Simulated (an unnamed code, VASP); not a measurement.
## Si16Ge in VASP and in the unnamed code

```
CELL_PARAMETERS angstrom
0.00000 5.43000 5.43000
5.43000 0.00000 5.43000
5.43000 5.43000 0.00000
ATOMIC_POSITIONS crystal
Si 0.00069 0.00110 0.00077
Si 0.12493 0.12538 0.12501
Si 0.00068 0.00112 0.49772
Si 0.12044 0.12082 0.62953
Si 0.00070 0.49805 0.00078
Si 0.12041 0.62989 0.12048
Si 0.98836 0.50400 0.50384
Si 0.12038 0.62989 0.62954
Si 0.49765 0.00112 0.00076
Si 0.62944 0.12083 0.12052
Si 0.50370 0.98895 0.50376
Si 0.62945 0.12080 0.62953
Si 0.50379 0.50399 0.98847
Si 0.62945 0.62989 0.12046
Si 0.50396 0.50404 0.50396
Si 0.62488 0.62560 0.62503
Ge 0.37488 0.37574 0.37506
```

Alike in both runs: functional PBE; dispersion D3(BJ); k mesh 2 × 2 × 2; occupations gaussian, width 0.05 eV; no spin polarisation.

The unnamed code relaxed the structure, and its values are those at the end. VASP's run is a single point on that final structure, the one shown.

|  | VASP | unnamed code |
| --- | --- | --- |
| version | VASP 6.6.1 | unnamed code |
| potentials or method | VASP PAW PBE potentials, release 64 (Si, Ge_d) | scalar-relativistic, plane waves, PAW |
| plane-wave cutoff (eV) | 520 | 420 |
| valence electrons in the cell | 78 | 78 |

```tsv
	VASP	unnamed code	unnamed code less VASP
rms of the force components (eV/Å)	0.008	0.008	-0.0001
```

The k mesh is coarse, so the values compare programs but aren't converged.

Time and hardware:

|  | VASP | unnamed code |
| --- | --- | --- |
| wall time | not given | 8.4 s |
| run on | 1 core | 1 thread |
| processor | Intel Xeon Platinum 8488C (Sapphire Rapids) | AMD EPYC 9R45 (Zen 5) |
| launch command | `mpirun -np 1 vasp_std > vasp.out` | `dft run input.yaml --threads 1 --pin off --max-ram 3072MiB --backend cpu --events-out ev --progress --plain --runs-dir out` |

Each time is that of a single run on a host shared with other jobs, which can slow it. The unnamed code's time covers its whole relaxation, of 4 steps. The unnamed code was a development build. These times show the scale of the cost.
